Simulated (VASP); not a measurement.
# Al5Cu3 (Cmmm) in VASP: single point with PBE

Aim: the single point of Al5Cu3 with PBE.

All numbers are computed with VASP 6.6.1; they aren't measurements. Logs are shortened: lines on timing, memory, paths and dates and some standing lists are left out, and cuts for length are marked.

## 1. The cell of the first run

Symmetry: Cmmm, No. 65, orthorhombic system. The conventional cell has a = 7.609 Å, b = 7.965 Å, c = 3.789 Å, α = 90.00°, β = 90.00°, γ = 90.00°. Within 3.5 Å of Al (site symmetry mmm) lie 4 Cu at 2.66 Å and 8 Al at 2.75 to 2.82 Å. Within 3.5 Å of Al (site symmetry 2/m) lie 6 Cu at 2.69 to 2.75 Å and 6 Al at 2.75 Å. Al (site symmetry 2mm) has 6 Cu at 2.56 to 2.80 Å and 7 Al at 2.75 to 3.43 Å within 3.5 Å. Within 3.4 Å of Cu (site symmetry mmm) lie 8 Al at 2.56 to 2.75 Å and 4 Cu at 2.84 Å. Cu (site symmetry m2m) has 10 Al at 2.66 to 2.80 Å and 2 Cu at 2.84 Å within 3.5 Å.

The cell was generated, and may not be a known phase.

## 2. Single point, PBE

The input, INCAR:

```
  PREC = Accurate
  ENCUT = 600
  EDIFF = 1E-6
  ISMEAR = 0
  SIGMA = 0.2
  LREAL = False
  LASPH = True
  NELM = 120
  ALGO = Normal
  ISIF = 2
  LWAVE = False
  LCHARG = False
  GGA = PE
  NBANDS = 34
  GGA_COMPAT = False
```

The input, KPOINTS:

```
regular mesh
0
Gamma
  3 3 4
```

The input, POSCAR:

```
Al5Cu3
1.0
    3.8046865547     -3.9827226546      0.0000000000
    3.8046865547      3.9827226546      0.0000000000
    0.0000000000      0.0000000000      3.7893102688
Al Cu
5 3
Direct
    0.0000000000      0.0000000000      0.0000000000
    0.0000000000      0.5000000000      0.0000000000
    0.5000000000      0.0000000000      0.0000000000
    0.2742986501      0.2742986501      0.5000000000
    0.7257013499      0.7257013499      0.5000000000
    0.5000000000      0.5000000000      0.0000000000
    0.7664372484      0.2335627516      0.5000000000
    0.2335627516      0.7664372484      0.5000000000
```

Potentials or basis: VASP PAW PBE potentials, release 64 (Al, Cu).

Launch:

```sh
cat potpaw_PBE.64/Al/POTCAR potpaw_PBE.64/Cu/POTCAR > POTCAR
mpirun -np 1 vasp_std > vasp.out
```

OUTCAR:

```text
PREC = Accurate
   ENCUT = 600
   EDIFF = 1E-6
   ISMEAR = 0
   LREAL = False
   LASPH = True
   NELM = 120
   ISIF = 2
   GGA = PE

 ion  position               nearest neighbor table
   1  0.000  0.000  0.000-   7 2.66   8 2.66   7 2.66   8 2.66   2 2.75   3 2.75   2 2.75   3 2.75
                             4 2.82   5 2.82   4 2.82   5 2.82
   2  0.000  0.500  0.000-   7 2.69   8 2.69   7 2.69   8 2.69   1 2.75   6 2.75   1 2.75   6 2.75
                             5 2.75   4 2.75   4 2.75   5 2.75
   3  0.500  0.000  0.000-   7 2.69   8 2.69   7 2.69   8 2.69   1 2.75   6 2.75   6 2.75   1 2.75
                             5 2.75   4 2.75   4 2.75   5 2.75
   4  0.274  0.274  0.500-   6 2.56   6 2.56   8 2.73   7 2.73   2 2.75   2 2.75   3 2.75   3 2.75
                             8 2.80   7 2.80   1 2.82   1 2.82
   5  0.726  0.726  0.500-   6 2.56   6 2.56   8 2.73   7 2.73   2 2.75   2 2.75   3 2.75   3 2.75
                             8 2.80   7 2.80   1 2.82   1 2.82
   6  0.500  0.500  0.000-   4 2.56   5 2.56   4 2.56   5 2.56   2 2.75   3 2.75   3 2.75   2 2.75

   7  0.766  0.234  0.500-   1 2.66   1 2.66   3 2.69   2 2.69   2 2.69   3 2.69   5 2.73   4 2.73
                             4 2.80   5 2.80
   8  0.234  0.766  0.500-   1 2.66   1 2.66   3 2.69   2 2.69   2 2.69   3 2.69   5 2.73   4 2.73
                             4 2.80   5 2.80

  LATTYP: Found a base centered orthorhombic cell.
 ALAT       =     7.6093731094
 B/A-ratio  =     1.0467938941
 C/A-ratio  =     0.4979792966

  Lattice vectors:

 A1 = (   3.8046865547,  -3.9827226546,   0.0000000000)
 A2 = (   3.8046865547,   3.9827226546,   0.0000000000)
 A3 = (   0.0000000000,   0.0000000000,   3.7893102688)

Analysis of symmetry for initial positions (statically):
=====================================================================
 Subroutine PRICEL returns:
 Original cell was already a primitive cell.

 Routine SETGRP: Setting up the symmetry group for a
 base centered orthorhombic supercell.

 Subroutine GETGRP returns: Found  8 space group operations
 (whereof  8 operations were pure point group operations)
 out of a pool of  8 trial point group operations.

The static configuration has the point symmetry D_2h.

Analysis of symmetry for dynamics (positions and initial velocities):
=====================================================================
 Subroutine PRICEL returns:
 Original cell was already a primitive cell.

 Routine SETGRP: Setting up the symmetry group for a
 base centered orthorhombic supercell.

 Subroutine GETGRP returns: Found  8 space group operations
 (whereof  8 operations were pure point group operations)
 out of a pool of  8 trial point group operations.

The dynamic configuration has the point symmetry D_2h.

 Subroutine INISYM returns: Found  8 space group operations
 (whereof  8 operations are pure point group operations),
 and found     1 'primitive' translations

----------------------------------------------------------------------------------------

                                     Primitive cell

  volume of cell :     114.8389

  direct lattice vectors                    reciprocal lattice vectors
     3.804686555 -3.982722655  0.000000000     0.131416870 -0.125542259  0.000000000
     3.804686555  3.982722655  0.000000000     0.131416870  0.125542259  0.000000000
     0.000000000  0.000000000  3.789310269     0.000000000  0.000000000  0.263900269

  length of vectors
     5.507968729  5.507968729  3.789310269     0.181745021  0.181745021  0.263900269

  position of ions in fractional coordinates (direct lattice)
     0.000000000  0.000000000  0.000000000
     0.000000000  0.500000000  0.000000000
     0.500000000  0.000000000  0.000000000
     0.274298650  0.274298650  0.500000000
     0.725701350  0.725701350  0.500000000
     0.500000000  0.500000000  0.000000000
     0.766437248  0.233562752  0.500000000
     0.233562752  0.766437248  0.500000000

  ion indices of the primitive-cell ions
   primitive index   ion index
                 1           1
                 2           2
                 3           3
                 4           4
                 5           5
                 6           6
                 7           7
                 8           8

----------------------------------------------------------------------------------------

 KPOINTS: regular mesh

Automatic generation of k-mesh.
 Grid dimensions read from file:
 generate k-points for:    3    3    4

 Generating k-lattice:

  Cartesian coordinates                     Fractional coordinates (reciprocal lattice)
     0.043805623 -0.041847420  0.000000000     0.333333333  0.000000000  0.000000000
     0.043805623  0.041847420  0.000000000     0.000000000  0.333333333  0.000000000
     0.000000000  0.000000000  0.065975067     0.000000000  0.000000000  0.250000000

  Length of vectors
     0.060581674  0.060581674  0.065975067

  Shift w.r.t. Gamma in fractional coordinates (k-lattice)
     0.000000000  0.000000000  0.000000000

 Subroutine IBZKPT returns following result:
 ===========================================

 Found     12 irreducible k-points:

 Following reciprocal coordinates:
            Coordinates               Weight
  0.000000  0.000000  0.000000      1.000000
  0.333333  0.000000  0.000000      4.000000
  0.333333  0.333333  0.000000      2.000000
 -0.333333  0.333333  0.000000      2.000000
  0.000000  0.000000  0.250000      2.000000
  0.333333  0.000000  0.250000      8.000000
  0.333333  0.333333  0.250000      4.000000
 -0.333333  0.333333  0.250000      4.000000
  0.000000  0.000000  0.500000      1.000000
  0.333333  0.000000  0.500000      4.000000
  0.333333  0.333333  0.500000      2.000000
 -0.333333  0.333333  0.500000      2.000000
   k-points           NKPTS =     12   k-points in BZ     NKDIM =     12   number of bands    NBANDS=     34
   number of dos      NEDOS =    301   number of ions     NIONS =      8
   total plane-waves  NPLWV =  69120
   dimension x,y,z NGX =    48 NGY =   48 NGZ =   30
   dimension x,y,z NGXF=    96 NGYF=   96 NGZF=   60
   ions per type =               5   3
   NGX,Y,Z   is equivalent  to a cutoff of  14.49, 14.49, 13.16 a.u.
   NGXF,Y,Z  is equivalent  to a cutoff of  28.98, 28.98, 26.32 a.u.
 SYSTEM =  unknown system
   PREC   = accura    normal or accurate (medium, high low for compatibility)
   ISTART =      0    job   : 0-new  1-cont  2-samecut
   ICHARG =      2    charge: 1-file 2-atom 10-const
   ISPIN  =      1    spin polarized calculation?
   LNONCOLLINEAR =      F non collinear calculations
   LSORBIT =      F    spin-orbit coupling
   LASPH  =      T    aspherical Exc in radial PAW
   ENCUT  =  600.0 eV  44.10 Ry    6.64 a.u.  11.00 11.00  7.57*2*pi/ulx,y,z
   NELM   =    120;   NELMIN=  2; NELMDL= -5     # of ELM steps
   EDIFF  = 0.1E-05   stopping-criterion for ELM
   LREAL  =      F    real-space projection
   EDIFFG = 0.1E-04   stopping-criterion for IOM
   NSW    =      0    number of steps for IOM
   IBRION =     -1    ionic relax: 0-MD 1-quasi-New 2-CG
   NFREE  =      0    steps in history (QN), initial steepest desc. (CG)
   ISIF   =      2    stress and relaxation
   ISYM   =      2    0-nonsym 1-usesym 2-fastsym
   POTIM  = 0.5000    time-step for ionic-motion
   TEBEG  =    0.0;   TEEND  =   0.0 temperature during run
   PSTRESS=    0.0 pullay stress
   NELECT =      48.0000    total number of electrons
   NUPDOWN=      -1.0000    fix difference up-down
   EMIN   =  10.00;   EMAX   =-10.00  energy-range for DOS
   EFERMI =   0.00;   METHOD = LEGACY
   ISMEAR =     0;   SIGMA  =   0.20  broadening in eV -4-tet -1-fermi 0-gaus
   EFERMI_NEDOS =   21; number of points for ismear=-14 and -15
   IALGO  =     38    algorithm
   IMIX   =      4    mixing-type and parameters
     AMIX     =   0.40;   BMIX     =  1.00
     AMIX_MAG =   1.60;   BMIX_MAG =  1.00
  volume/ion in A,a.u.               =      14.35        96.87
  Fermi-wavevector in a.u.,A,eV,Ry     =   1.224030  2.313082 20.384935  1.498250
  Thomas-Fermi vector in A             =   2.359120
   LORBIT       =      0    0 simple, 1 ext, 2 COOP (PROOUT), +10 PAW based schemes
   GGA     = PE    functional components
   LHFCALC =     F    Hartree Fock is set to
   AEXX    =    0.0000 exact exchange contribution
   IVDW    =     0    specifies the selected vdW correction
   LEPSILON=     F    determine dielectric tensor
   LRPA    =     F    only Hartree local field effects (RPA)
 non-spin polarized calculation
 Gauss-broadening in eV      SIGMA  =   0.20
  energy-cutoff  :      600.00
  volume of cell :      114.84
 maximum number of plane-waves:      3842
 NGX is ok and might be reduce to    48

 number of electron      47.9999984 magnetization

 Free energy of the ion-electron system (eV)
  ---------------------------------------------------
  ext. energy  EPLUGINS =         0.00000000
  ---------------------------------------------------
  free energy    TOTEN  =       -30.55718664 eV

  energy without entropy =      -30.50717048  energy(sigma->0) =      -30.53217856

 E-fermi :   8.3127     XC(G=0): -11.0762

 val. band max:        8.2795517857   @ k =   0.0000   0.0000   0.2500
 cond. band min:       8.3700118257   @ k =   0.3333   0.0000   0.5000
 fundamental gap:      0.0904600399
 Fermi energy:         8.3126940994

 k-point     1 :       0.0000    0.0000    0.0000
  band No.  band energies     occupation
      1      -2.7053      2.00000
      2       1.2823      2.00000
      3       1.6845      2.00000
      4       2.2859      2.00000
      5       2.6059      2.00000
      6       3.6507      2.00000
[... 26 lines left out ...]
     33      14.0296      0.00000
     34      14.8081      0.00000

 k-point     2 :       0.3333    0.0000    0.0000
  band No.  band energies     occupation
      1      -2.1648      2.00000
      2      -0.5658      2.00000
      3       2.1390      2.00000
      4       2.5739      2.00000
      5       3.2213      2.00000
      6       3.6133      2.00000
[... 362 lines left out ...]
 k-point    12 :      -0.3333    0.3333    0.5000
  band No.  band energies     occupation
      1       0.6081      2.00000
      2       0.9774      2.00000
      3       1.6489      2.00000
      4       2.0085      2.00000
      5       2.7291      2.00000
      6       3.0267      2.00000
[... 26 lines left out ...]
     33      14.1390      0.00000
     34      14.6635      0.00000

------------------------ aborting loop because EDIFF is reached ----------------------------------------

  FORCE on cell =-STRESS in cart. coord.  units (eV):
  Direction    XX          YY          ZZ          XY          YZ          ZX
  --------------------------------------------------------------------------------------
  -------------------------------------------------------------------------------------
  Total        0.5804537      0.3929073      0.2734581     -0.0000000      0.0000000      0.0000000
  in kB        8.0982110      5.4816530      3.8151555     -0.0000000      0.0000000      0.0000000
  external PRESSURE =       5.7983398 kB  Pullay stress =       0.0000000 kB

 VOLUME and BASIS-vectors are now :
 -----------------------------------------------------------------------------
  energy-cutoff  :      600.00
  volume of cell :      114.84
      direct lattice vectors                 reciprocal lattice vectors
     3.804686555 -3.982722655  0.000000000     0.131416870 -0.125542259  0.000000000
     3.804686555  3.982722655  0.000000000     0.131416870  0.125542259  0.000000000
     0.000000000  0.000000000  3.789310269     0.000000000  0.000000000  0.263900269

 POSITION                                       TOTAL-FORCE (eV/Angst)
 -----------------------------------------------------------------------------------
      0.00000      0.00000      0.00000         0.000000      0.000000      0.000000
      1.90234      1.99136      0.00000         0.000000      0.000000      0.000000
      1.90234     -1.99136      0.00000         0.000000      0.000000      0.000000
      2.08724      0.00000      1.89466        -0.034814      0.000000      0.000000
      5.52213      0.00000      1.89466         0.034814      0.000000     -0.000000
      3.80469      0.00000      0.00000         0.000000      0.000000      0.000000
      3.80469     -2.12229      1.89466         0.000000      0.002569      0.000000
      3.80469      2.12229      1.89466         0.000000     -0.002569     -0.000000
 -----------------------------------------------------------------------------------
    total drift:                               -0.000000     -0.000000      0.000000

  FREE ENERGIE OF THE ION-ELECTRON SYSTEM (eV)
  ---------------------------------------------------
  free  energy   TOTEN  =       -30.5571866417 eV

  energy  without entropy=      -30.5071704752  energy(sigma->0) =      -30.53217856
```

It took 88 s on 1 thread of Intel Xeon 8481C, shared host; peak memory 0.26 GiB.

Results:

- Free energy: -30.5572 eV
- Pressure: 0.6 GPa
- Largest force: 0.035 eV/Å
- Band gap on the k mesh: zero (bands 24 and 25 overlap by 2.84 eV)

Forces on the atoms (eV/Å):
```
Al   0.000  0.000  0.000
Al   0.000  0.000  0.000
Al   0.000  0.000  0.000
Al  -0.035  0.000  0.000
Al   0.035  0.000  0.000
Cu   0.000  0.000  0.000
Cu   0.000  0.003  0.000
Cu   0.000 -0.003  0.000
```

Caveat: the k points lie up to 0.41 Å⁻¹ apart, too coarse for converged energies and pressures of a metal.

The gap in the log of VASP goes by the Fermi energy; the results here count the filled bands.